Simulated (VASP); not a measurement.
# Ta2N (P-3m1) in VASP: further runs, part 2 of 2

VASP 6.6.1. Earlier steps stand in the parts before.

## 3. Relaxation of cell and atoms, PBE

This run uses another cell than the first one, of 13.62 Å³/atom.

INCAR reads:

```
PREC     = Accurate       # precision mode
ENCUT    = 600            # plane-wave cutoff, eV
EDIFF    = 1E-6           # SCF threshold, eV
ISMEAR   = 0              # smearing method
SIGMA    = 0.1            # smearing width, eV
LREAL    = False          # projectors in reciprocal space
LASPH    = True           # aspherical terms in the spheres
NELM     = 100            # most SCF steps
ALGO     = Fast           # electronic algorithm
ISIF     = 3              # what is computed and relaxed
LWAVE    = False          # write WAVECAR
LCHARG   = False          # write CHGCAR
GGA      = PE             # functional
IBRION   = 2              # ionic algorithm
NSW      = 80             # ionic steps
EDIFFG   = -0.01          # ionic threshold
```

KPOINTS reads:

```
Automatic mesh
0
Gamma
  15 15 8
```

POSCAR reads:

```
Ta2N
1.0
    3.0961544810      0.0000000000      0.0000000000
   -1.5480772405      2.6813484346      0.0000000000
    0.0000000000      0.0000000000      4.9211464390
Ta N
2 1
Direct
    0.3333333333      0.6666666667      0.2528875996
    0.6666666667      0.3333333333      0.7471124004
    0.0000000000      0.0000000000      0.0000000000
```

Potentials or basis: VASP PAW PBE potentials, release 64 (Ta_pv, N).

Started as:

```sh
cat potpaw_PBE.64/Ta_pv/POTCAR potpaw_PBE.64/N/POTCAR > POTCAR
mpirun -np 1 vasp_std > vasp.out
```

OUTCAR:

```text
PREC = Accurate
   ENCUT = 600
   EDIFF = 1E-6
   ISMEAR = 0
   LREAL = False
   LASPH = True
   NELM = 100
   ISIF = 3
   GGA = PE
   IBRION = 2
   NSW = 80
   EDIFFG = -0.01

 ion  position               nearest neighbor table
   1  0.333  0.667  0.253-   3 2.18   3 2.18   3 2.18   2 3.02   2 3.02   2 3.02   2 3.06   2 3.06
                             2 3.06
   2  0.667  0.333  0.747-   3 2.18   3 2.18   3 2.18   1 3.02   1 3.02   1 3.02   1 3.06   1 3.06
                             1 3.06
   3  0.000  0.000  0.000-   1 2.18   2 2.18   2 2.18   1 2.18   2 2.18   1 2.18

  LATTYP: Found a hexagonal cell.
 ALAT       =     3.0961544810
 C/A-ratio  =     1.5894382755

  Lattice vectors:

 A1 = (   3.0961544810,   0.0000000000,   0.0000000000)
 A2 = (  -1.5480772405,   2.6813484346,   0.0000000000)
 A3 = (   0.0000000000,   0.0000000000,   4.9211464390)

Analysis of symmetry for initial positions (statically):
=====================================================================
 Subroutine PRICEL returns:
 Original cell was already a primitive cell.

 Routine SETGRP: Setting up the symmetry group for a
 hexagonal supercell.

 Subroutine GETGRP returns: Found 12 space group operations
 (whereof 12 operations were pure point group operations)
 out of a pool of 24 trial point group operations.

[... 175 lines left out ...]
  Total        0.1505123      0.1505123     -0.6353300      0.0000000     -0.0000000      0.0000000
  in kB        5.9025584      5.9025584    -24.9153951      0.0000000     -0.0000000      0.0000000
  external PRESSURE =      -4.3700928 kB  Pullay stress =       0.0000000 kB
[... 209 lines left out ...]
--------------------------------------- Ionic step        7  -------------------------------------------

 number of electron      26.9999998 magnetization

 Free energy of the ion-electron system (eV)
  ---------------------------------------------------
  ext. energy  EPLUGINS =         0.00000000
  ---------------------------------------------------
  free energy    TOTEN  =       -34.38874188 eV

  energy without entropy =      -34.38234882  energy(sigma->0) =      -34.38554535

 E-fermi :   7.5067     XC(G=0): -12.8677

 val. band max:        7.5011627332   @ k =   0.0667   0.0667   0.0000
 cond. band min:       7.5154127151   @ k =   0.0667   0.0667   0.1250
 fundamental gap:      0.0142499819
 Fermi energy:         7.5067057254

 k-point     1 :       0.0000    0.0000    0.0000
  band No.  band energies     occupation
      1     -28.1846      2.00000
      2     -27.4577      2.00000
      3     -27.4577      2.00000
      4     -27.3339      2.00000
      5     -27.3339      2.00000
      6     -27.2267      2.00000
[... 457 lines left out ...]
      4     -27.6930      2.00000
      5     -27.5500      2.00000
      6     -27.5048      2.00000
[... 9 lines left out ...]
     16      10.2985      0.00000
     17      11.1118      0.00000

 [... further k-points ...]

------------------------ aborting loop because EDIFF is reached ----------------------------------------

  FORCE on cell =-STRESS in cart. coord.  units (eV):
  Direction    XX          YY          ZZ          XY          YZ          ZX
  --------------------------------------------------------------------------------------
  -------------------------------------------------------------------------------------
  Total        0.0117579      0.0117579     -0.0018010      0.0000000      0.0000000      0.0000000
  in kB        0.4627658      0.4627658     -0.0708842      0.0000000      0.0000000      0.0000000
  external PRESSURE =       0.2848825 kB  Pullay stress =       0.0000000 kB
[... 18 lines left out ...]
  FREE ENERGIE OF THE ION-ELECTRON SYSTEM (eV)
  ---------------------------------------------------
  free  energy   TOTEN  =       -34.3887418782 eV

  energy  without entropy=      -34.3823488241  energy(sigma->0) =      -34.38554535

 reached required accuracy - stopping structural energy minimisation
```

OSZICAR:

```text
N       E                     dE             d eps       ncg     rms          rms(c)
DAV:   1     0.222230417882E+03    0.22223E+03   -0.16725E+04  6528   0.182E+03
DAV:   2    -0.287117687447E+02   -0.25094E+03   -0.24824E+03  7691   0.465E+02
DAV:   3    -0.375832716348E+02   -0.88715E+01   -0.87182E+01  8832   0.783E+01
[... 57 lines left out ...]
       N       E                     dE             d eps       ncg     rms          rms(c)
DAV:   1    -0.343887237148E+02   -0.65474E-05   -0.66615E-03  6688   0.771E-01    0.359E-02
RMM:   2    -0.343887404411E+02   -0.16726E-04   -0.41213E-04  6927   0.205E-01    0.189E-02
RMM:   3    -0.343887416813E+02   -0.12402E-05   -0.74101E-05  6759   0.785E-02    0.607E-03
RMM:   4    -0.343887416468E+02    0.34564E-07   -0.11998E-05  6669   0.294E-02    0.315E-03
RMM:   5    -0.343887418782E+02   -0.23145E-06   -0.27741E-06  4473   0.120E-02
   7 F= -.34388742E+02 E0= -.34385545E+02  d E =-.239362E-04
```

Run time: 4.4 min. Hardware: 1 thread of Intel Xeon 6975P-C (Granite Rapids), shared host; peak memory 0.31 GiB.

What came out:

```
Free energy                           : -34.3887 eV
Relaxed volume                        : 13.57 Å³/atom
Relaxed cell                          : a = 3.104 Å, b = 3.104 Å, c = 4.879 Å, α = 90.00°, β = 90.00°, γ = 120.00°
Space group after relaxing (to 0.1 Å) : P-3m1 (No. 164)
Energy gained by relaxing             : 2.3 meV/atom
Ionic steps                           : 7
Pressure after relaxing               : 0.0 GPa
Band gap on the k mesh                : zero (an odd number of electrons rules out a gap without spin polarisation)
```

Step by step:
| step | energy change (eV) | largest force (eV/Å) | pressure (GPa) | volume (Å³) |
| --- | --- | --- | --- | --- |
| 1 | 0.0000 | 0.3215 | -0.44 | 40.85 |
| 2 | -0.0062 | 0.1073 | 0.37 | 40.63 |
| 3 | -0.0068 | 0.0041 | 0.16 | 40.68 |
| 4 | -0.0068 | 0.0145 | 0.19 | 40.68 |
| 5 | -0.0068 | 0.0255 | -0.34 | 40.76 |
| 6 | -0.0068 | 0.0184 | -0.05 | 40.71 |
| 7 | -0.0069 | 0.0017 | 0.03 | 40.71 |

Final structure:
```cif
data_structure
_symmetry_space_group_name_H-M 'P 1'
_symmetry_Int_Tables_number 1
_cell_length_a 3.1038
_cell_length_b 3.1038
_cell_length_c 4.8794
_cell_angle_alpha 90.000
_cell_angle_beta 90.000
_cell_angle_gamma 120.000
_cell_volume 40.71
loop_
_atom_site_label
_atom_site_type_symbol
_atom_site_fract_x
_atom_site_fract_y
_atom_site_fract_z
_atom_site_occupancy
Ta1 Ta 0.33333 0.66667 0.25520 1
Ta2 Ta 0.66667 0.33333 0.74480 1
N1 N 0.00000 0.00000 0.00000 1
```

Caveat: spin-orbit coupling is left out, which moves the levels of the heavy elements.
